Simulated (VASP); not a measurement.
Input of a VASP 6.6.1 run:

Contents of INCAR:

```
SYSTEM = Au
ALGO = Normal ; EDIFF = 1E-6
ENCUT = 500 ; GGA = PS
GGA_COMPAT = .False. ; ISIF = 2
ISMEAR = 0 ; LASPH = .True.
LCHARG = .False. ; LMAXMIX = 4
LNONCOLLINEAR = .True. ; LORBIT = 11
LORBMOM = .True. ; LREAL = .False.
LSORBIT = .True. ; LWAVE = .False.
MAGMOM = 0 0 0 ; NBANDS = 22
NELM = 200 ; PREC = Accurate
SIGMA = 0.1
```

KPOINTS

```
k-points
0
Gamma
  18 18 18
  0 0 0
```

Contents of POSCAR:

```
Au
1.0
    0.0000000000      2.0418614858      2.0418614858
    2.0418614858      0.0000000000      2.0418614858
    2.0418614858      2.0418614858      0.0000000000
Au
1
Direct
    0.0000000000      0.0000000000      0.0000000000
```

Potentials or basis: VASP PAW PBE potentials, release 64 (Au).

Launch:

```console
$ cat potpaw_PBE.64/Au/POTCAR > POTCAR
$ mpirun -np 1 vasp_ncl > vasp.out
```

What does it give for the net moment?

0.00 μB per cell.

Predict the pressure.

-1.4 GPa.

Moments on the atoms (μB; x, y, z):
```
Au  0.00 0.00 0.00
```

Caveat: the PAW data sets were made with another functional, which shifts forces and pressure a little.

Time and hardware: the PBEsol single point with spin-orbit coupling behind this took 4.3 min of wall time on one MPI rank of Intel Xeon 8259CL. The host was shared with other jobs, which can slow a run.
